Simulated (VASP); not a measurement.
# CaSnCl6 in VASP: single point with PBEsol

Aim: the single point of CaSnCl6 with PBEsol.

All numbers are computed with VASP 6.6.1; they aren't measurements. Logs are shortened: lines on timing, memory, paths and dates and some standing lists are left out, and cuts for length are marked.

### 1 The cell of the first run

The typed cell holds 8 atoms: a = 7.022 Å, b = 7.021 Å, c = 7.000 Å, α = 109.96°, β = 109.87°, γ = 110.12°.

### 2 Single point, PBEsol

File INCAR:

```
SYSTEM = CaSnCl6
ALGO = Normal ; EDIFF = 1E-7
ENCUT = 520 ; GGA = PS
ISIF = 2 ; ISMEAR = -1
LASPH = .TRUE. ; LCHARG = .FALSE.
LREAL = .FALSE. ; LWAVE = .FALSE.
NBANDS = 43 ; NELM = 80
PREC = Accurate ; SIGMA = 0.05
```

File KPOINTS:

```
k-points
0
G
  4 4 4
  0 0 0
```

File POSCAR:

```
CaSnCl6
1.0
    5.7560987411      3.3106745462      2.2830770172
   -5.7556921091      3.3137061657      2.2772074326
    0.0030896002     -6.6203025271      2.2750046931
Ca Sn Cl
1 1 6
Direct
    0.0013776740      0.0008657739      0.0067034951
    0.5013321498      0.5008764887      0.5067253991
    0.4637483849      0.2626899255      0.1300644493
    0.2632783813      0.1249635813      0.4698565355
    0.8767964637      0.5382889361      0.7446049754
    0.7394312643      0.8767621090      0.5435653136
    0.5389971609      0.7390679834      0.8834272240
    0.1258923736      0.4634523944      0.2688051347
```

Potentials or basis: VASP PAW PBE potentials, release 64 (Ca_sv, Sn_d, Cl).

Started as:

```sh
> cat potpaw_PBE.64/Ca_sv/POTCAR potpaw_PBE.64/Sn_d/POTCAR potpaw_PBE.64/Cl/POTCAR > POTCAR
> mpirun -np 1 vasp_std > vasp.out
```

OUTCAR:

```text
SYSTEM = CaSnCl6
   EDIFF = 1E-7
   ENCUT = 520
   GGA = PS
   ISIF = 2
   ISMEAR = -1
   LASPH = .TRUE.
   LREAL = .FALSE.
   NELM = 80
   PREC = Accurate

 ion  position               nearest neighbor table
   1  0.001  0.001  0.007-   5 2.75   8 2.75   6 2.75   4 2.75   3 2.75   7 2.75   2 3.42   2 3.42

   2  0.501  0.501  0.507-   7 2.46   3 2.46   4 2.46   6 2.46   8 2.46   5 2.46   1 3.42   1 3.42

   3  0.464  0.263  0.130-   2 2.46   1 2.75
   4  0.263  0.125  0.470-   2 2.46   1 2.75
   5  0.877  0.538  0.745-   2 2.46   1 2.75
   6  0.739  0.877  0.544-   2 2.46   1 2.75
   7  0.539  0.739  0.883-   2 2.46   1 2.75
   8  0.126  0.463  0.269-   2 2.46   1 2.75

  LATTYP: Found a triclinic cell.
 ALAT       =     8.0423015515
 B/A-ratio  =     1.4277645189
 C/A-ratio  =     0.8499173041
 COS(alpha) =     0.0004514805
 COS(beta)  =     0.5675285325
 COS(gamma) =     0.7126944291

  Lattice vectors:

 A1 = (   0.0004066320,   6.6243807119,   4.5602844498)
 A2 = (  -5.7587817093,   9.9340086928,   0.0022027395)
 A3 = (   0.0034962322,   0.0040781848,   6.8352891429)

Analysis of symmetry for initial positions (statically):
=====================================================================
 Subroutine PRICEL returns:
 Original cell was already a primitive cell.

 Routine SETGRP: Setting up the symmetry group for a
 triclinic supercell.

 Subroutine GETGRP returns: Found  1 space group operations
 (whereof  1 operations were pure point group operations)
 out of a pool of  2 trial point group operations.

The static configuration has the point symmetry C_1 .

Analysis of symmetry for dynamics (positions and initial velocities):
=====================================================================
 Subroutine PRICEL returns:
 Original cell was already a primitive cell.

 Routine SETGRP: Setting up the symmetry group for a
 triclinic supercell.

 Subroutine GETGRP returns: Found  1 space group operations
 (whereof  1 operations were pure point group operations)
 out of a pool of  2 trial point group operations.

The dynamic configuration has the point symmetry C_1 .

 Subroutine INISYM returns: Found  1 space group operations
 (whereof  1 operations are pure point group operations),
[... 107 lines left out ...]
   NELM   =     80;   NELMIN=  2; NELMDL= -5     # of ELM steps
   EDIFF  = 0.1E-06   stopping-criterion for ELM
   LREAL  =      F    real-space projection
   EDIFFG = 0.1E-05   stopping-criterion for IOM
   NSW    =      0    number of steps for IOM
   IBRION =     -1    ionic relax: 0-MD 1-quasi-New 2-CG
   NFREE  =      0    steps in history (QN), initial steepest desc. (CG)
   ISIF   =      2    stress and relaxation
   ISYM   =      2    0-nonsym 1-usesym 2-fastsym
   POTIM  = 0.5000    time-step for ionic-motion
   TEBEG  =    0.0;   TEEND  =   0.0 temperature during run
   PSTRESS=    0.0 pullay stress
   NELECT =      66.0000    total number of electrons
   NUPDOWN=      -1.0000    fix difference up-down
   EMIN   =  10.00;   EMAX   =-10.00  energy-range for DOS
   EFERMI =   0.00;   METHOD = LEGACY
   ISMEAR =    -1;   SIGMA  =   0.05  broadening in eV -4-tet -1-fermi 0-gaus
   EFERMI_NEDOS =   21; number of points for ismear=-14 and -15
   IALGO  =     38    algorithm
   IMIX   =      4    mixing-type and parameters
     AMIX     =   0.40;   BMIX     =  1.00
     AMIX_MAG =   1.60;   BMIX_MAG =  1.00
  volume/ion in A,a.u.               =      32.56       219.76
  Fermi-wavevector in a.u.,A,eV,Ry     =   1.035883  1.957535 14.599776  1.073053
  Thomas-Fermi vector in A             =   2.170247
   LORBIT       =      0    0 simple, 1 ext, 2 COOP (PROOUT), +10 PAW based schemes
   GGA     = PS    functional components
   LHFCALC =     F    Hartree Fock is set to
   AEXX    =    0.0000 exact exchange contribution
   IVDW    =     0    specifies the selected vdW correction
   LEPSILON=     F    determine dielectric tensor
   LRPA    =     F    only Hartree local field effects (RPA)
 non-spin polarized calculation
  energy-cutoff  :      520.00
  volume of cell :      260.52
 maximum number of plane-waves:      7044
 NGX is ok and might be reduce to    54

 number of electron      66.0000000 magnetization

 Free energy of the ion-electron system (eV)
  ---------------------------------------------------
  ext. energy  EPLUGINS =         0.00000000
  ---------------------------------------------------
  free energy    TOTEN  =       -29.92549419 eV

  energy without entropy =      -29.92549419  energy(sigma->0) =      -29.92549419

 E-fermi :   0.0785     XC(G=0):  -7.4292

 val. band max:       -1.1532949257   @ k =   0.2500   0.2500   0.2500
 cond. band min:       1.6957296627   @ k =   0.0000   0.0000   0.0000
 fundamental gap:      2.8490245884
 Fermi energy:         0.0785120213

 k-point     1 :       0.0000    0.0000    0.0000
  band No.  band energies     occupation
      1     -39.5534      2.00000
      2     -21.5590      2.00000
      3     -21.5589      2.00000
      4     -21.4206      2.00000
      5     -21.3962      2.00000
      6     -21.3960      2.00000
[... 1093 lines left out ...]
     42       6.3477      0.00000
     43       6.8924      0.00000

 [... further k-points ...]

------------------------ aborting loop because EDIFF is reached ----------------------------------------

  FORCE on cell =-STRESS in cart. coord.  units (eV):
  Direction    XX          YY          ZZ          XY          YZ          ZX
  --------------------------------------------------------------------------------------
  -------------------------------------------------------------------------------------
  Total       -0.0372320     -0.0219727     -0.0058123      0.0053062     -0.0008219     -0.0009240
  in kB       -0.2289765     -0.1351316     -0.0357456      0.0326331     -0.0050546     -0.0056828
  external PRESSURE =      -0.1332846 kB  Pullay stress =       0.0000000 kB

 VOLUME and BASIS-vectors are now :
 -----------------------------------------------------------------------------
  energy-cutoff  :      520.00
  volume of cell :      260.52
      direct lattice vectors                 reciprocal lattice vectors
     5.756098741  3.310674546  2.283077017     0.086806144  0.050289420  0.146225184
    -5.755692109  3.313706166  2.277207433    -0.086928829  0.050238889  0.146314080
     0.003089600 -6.620302527  2.275004693    -0.000101159 -0.100755393  0.146359756

 POSITION                                       TOTAL-FORCE (eV/Angst)
 -----------------------------------------------------------------------------------
      0.00297     -0.03695      0.02037        -0.000155     -0.000177     -0.000168
      0.00439     -0.03517      3.43798         0.000600      0.000259      0.000791
      1.15782      1.54473      1.95287         0.004124      0.007040      0.012893
      0.79766     -1.82487      1.95458         0.001255     -0.007106      0.012334
      1.95100     -0.24299      4.92157         0.007340      0.000037     -0.012627
     -0.78845      1.75478      4.92136        -0.001853      0.006887     -0.012485
     -1.14860     -1.61506      4.92338        -0.004183     -0.006590     -0.013271
     -1.94201      0.17296      1.95433        -0.007130     -0.000350      0.012534
 -----------------------------------------------------------------------------------
    total drift:                               -0.000040      0.000041      0.000243

  FREE ENERGIE OF THE ION-ELECTRON SYSTEM (eV)
  ---------------------------------------------------
  free  energy   TOTEN  =       -29.9254941913 eV

  energy  without entropy=      -29.9254941913  energy(sigma->0) =      -29.92549419
```

OSZICAR:

```text
N       E                     dE             d eps       ncg     rms          rms(c)
DAV:   1     0.665845605416E+03    0.66585E+03   -0.28794E+04  3120   0.147E+03
DAV:   2     0.612460094453E+02   -0.60460E+03   -0.57959E+03  3768   0.352E+02
DAV:   3    -0.261134919820E+02   -0.87360E+02   -0.86077E+02  3556   0.145E+02
DAV:   4    -0.307259103764E+02   -0.46124E+01   -0.45773E+01  4488   0.367E+01
DAV:   5    -0.309674368403E+02   -0.24153E+00   -0.24109E+00  5360   0.658E+00    0.110E+01
DAV:   6    -0.300005852205E+02    0.96685E+00   -0.17103E+00  4341   0.116E+01    0.710E+00
DAV:   7    -0.299121004073E+02    0.88485E-01   -0.80661E-01  4408   0.735E+00    0.215E+00
DAV:   8    -0.299203363225E+02   -0.82359E-02   -0.10522E-01  4610   0.219E+00    0.823E-01
DAV:   9    -0.299241639726E+02   -0.38277E-02   -0.77329E-03  4560   0.570E-01    0.224E-01
DAV:  10    -0.299248711346E+02   -0.70716E-03   -0.12493E-03  4300   0.187E-01    0.108E-01
DAV:  11    -0.299253646012E+02   -0.49347E-03   -0.35647E-04  4296   0.841E-02    0.352E-02
DAV:  12    -0.299254725328E+02   -0.10793E-03   -0.79718E-05  3793   0.439E-02    0.182E-02
DAV:  13    -0.299254927118E+02   -0.20179E-04   -0.21830E-05  3920   0.227E-02    0.724E-03
DAV:  14    -0.299254938672E+02   -0.11554E-05   -0.18749E-06  4402   0.737E-03    0.340E-03
DAV:  15    -0.299254941714E+02   -0.30416E-06   -0.40922E-07  3144   0.354E-03    0.874E-04
DAV:  16    -0.299254941913E+02   -0.19983E-07   -0.33001E-08  2636   0.107E-03
   1 F= -.29925494E+02 E0= -.29925494E+02  d E =-.123746E-10
```

stdout:

```text
POSCAR found type information on POSCAR CaSnCl
 POSCAR found :  3 types and       8 ions
 scaLAPACK will be used
 -----------------------------------------------------------------------------
|                                                                             |
|                                                                             |
|     You enforced a specific xc type in the INCAR file but a different       |
|     I HOPE YOU KNOW WHAT YOU ARE DOING!                                     |
|                                                                             |
 -----------------------------------------------------------------------------

 LDA part: xc-table for (Slater+PW92), standard interpolation
 POSCAR, INCAR and KPOINTS ok, starting setup
 FFT: planning ... GRIDC
 FFT: planning ... GRID_SOFT
 FFT: planning ... GRID
 WAVECAR not read
 entering main loop
```

It took 10 min on 1 thread of Intel Xeon (Emerald Rapids), shared host; peak memory 0.63 GiB.

Results:

| Item | Value |
| --- | --- |
| Free energy | -29.9255 eV |
| Pressure | 0.0 GPa |
| Largest force | 0.015 eV/Å |
| Band gap on the k mesh | 2.85 eV (least direct gap 3.07 eV) |

Forces in eV/Å, atoms in the order of the input:
```
Ca   0.000  0.000  0.000
Sn   0.001  0.000  0.001
Cl   0.004  0.007  0.013
Cl   0.001 -0.007  0.012
Cl   0.007  0.000 -0.013
Cl  -0.002  0.007 -0.012
Cl  -0.004 -0.007 -0.013
Cl  -0.007  0.000  0.013
```

Caveat: the PAW data sets were made with another functional, which shifts forces and pressure a little; spin-orbit coupling is left out, which moves the levels of the heavy elements.
